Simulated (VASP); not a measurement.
The system is ZrTa3N4.

```
Zr Ta N
1.0
     4.94628    0.00000    0.00000
     0.00000    4.94628    0.00000
     0.00000    0.00000    4.94628
Zr Ta N
1 3 4
Direct
  0.00000 0.00000 0.00000
  0.50000 0.00000 0.00000
  0.00000 0.50000 0.00000
  0.00000 0.00000 0.50000
  0.24260 0.24260 0.24260
  0.24260 0.75740 0.75740
  0.75740 0.75740 0.24260
  0.75740 0.24260 0.75740
```

The cell was generated, and may not be a known phase.

```yaml
Program: VASP 6.6.1
Task: relaxation of cell and atoms
Functional: PBE
Potentials_or_basis: VASP PAW PBE potentials, release 64 (Zr_sv, Ta_pv, N)
Cutoff: 600 eV
k_mesh: 3 × 3 × 3
Occupations: gaussian, width 0.15 eV
Spin: no spin polarisation
```

At the start: pressure 22.8 GPa; volume 15.13 Å³/atom.

Q: Where does the relaxation end?

A: Over 7 steps the energy falls by 123.4 meV/atom and the volume is 17.25 Å³/atom (+14.1 %); space group P-43m (No. 215, to 0.1 Å) before and after.

Step by step:
```
step  energy change (eV)  largest force (eV/Å)  pressure (GPa)  volume (Å³)
   1              0.0000                1.5343           22.79       121.01
   2              1.6749                2.7521          -20.98       162.74
   3             -0.8994                0.6580           -0.55       134.69
   4             -0.9032                0.5642            0.43       133.91
   5             -0.9032                0.5316            0.78       133.65
   6             -0.9486                0.3679            0.47       135.12
   7             -0.9871                0.0239            0.02       138.02
```

Final structure:
```
Zr Ta N
1.0
     5.16792    0.00000    0.00000
     0.00000    5.16792    0.00000
     0.00000    0.00000    5.16792
Zr Ta N
1 3 4
Cartesian
  0.0000 0.0000 0.0000
  2.5840 0.0000 0.0000
  0.0000 2.5840 0.0000
  0.0000 0.0000 2.5840
  1.2332 1.2332 1.2332
  1.2332 3.9347 3.9347
  3.9347 3.9347 1.2332
  3.9347 1.2332 3.9347
```

Caveat: the k points lie up to 0.41 Å⁻¹ apart in the final cell, too coarse for converged energies and pressures of a metal; an odd number of electrons without spin polarisation forces a metal; a magnetic or distorted state may lie lower.

The PBE cell relaxation behind this (8 atoms in its input) took 4.5 min (wall time) on one MPI rank of Intel Xeon 8481C. Launch command: `mpirun -np 1 vasp_std > vasp.out`. The host was shared, so the time is rough.
